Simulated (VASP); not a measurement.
Write the native input for VASP 6.6.1 that does the following.

```
Task                   : relaxation of the atoms
Functional             : PBE
Potentials or basis    : VASP PAW PBE potentials, release 64 (Pt, Se)
Cutoff                 : 520 eV
k mesh                 : 12 × 12 × 4
Occupations            : gaussian, width 0.02 eV
Spin                   : no spin polarisation
Dipole correction      : no
Further INCAR settings : ALGO = Normal; EDIFF = 1e-06; IBRION = 2; EDIFFG = -0.008; NSW = 60
```

The structure of PtSe2 lies in POSCAR:

```
PtSe2
1.0
    3.7140438909      0.0000000000      0.0000000000
   -1.8570219455      3.2164563603      0.0000000000
    0.0000000000      0.0000000000      6.4363192797
Pt Se
1 2
Direct
    0.0000000000      0.0000000000      0.0000000000
    0.6666666667      0.3333333333      0.7990307396
    0.3333333333      0.6666666667      0.2009692604
```

This cell differs from its parent crystal: equal strain along all axes, cell held: -1.0 %.

One way to write it, as run:

INCAR

```
SYSTEM = PtSe2
PREC = Accurate
ENCUT = 520
EDIFF = 1E-6
ISMEAR = 0
SIGMA = 0.02
LREAL = .False.
LASPH = .True.
NELM = 100
ALGO = Normal
ISIF = 2
LWAVE = .False.
LCHARG = .False.
GGA = PE
IBRION = 2
NSW = 60
EDIFFG = -0.008
```

KPOINTS

```
Automatic mesh
0
Gamma
  12 12 4
  0 0 0
```

Potentials or basis: VASP PAW PBE potentials, release 64 (Pt, Se).

Command:

```sh
$ cat potpaw_PBE.64/Pt/POTCAR potpaw_PBE.64/Se/POTCAR > POTCAR
$ mpirun -np 1 vasp_std > vasp.out
```

It gave:

```yaml
Energy_gained_by_relaxing: 4.4 meV/atom
Ionic_steps: 3
Pressure_after_relaxing: 1.0 GPa
Band_gap_on_the_k_mesh: 0.89 eV (least direct gap 1.05 eV)
```

Caveat: the cell differs from its parent crystal (equal strain along all axes, cell held: -1.0 %); spin-orbit coupling is left out, which moves the levels of the heavy elements; this functional lacks dispersion, which binds layers or chains, so the pressure and a relaxed spacing across them are unreliable.

Wall time 70 s on 1 thread of Intel(R) Xeon(R) 6975P-C (Granite Rapids) (shared host), peak memory 0.25 GiB.
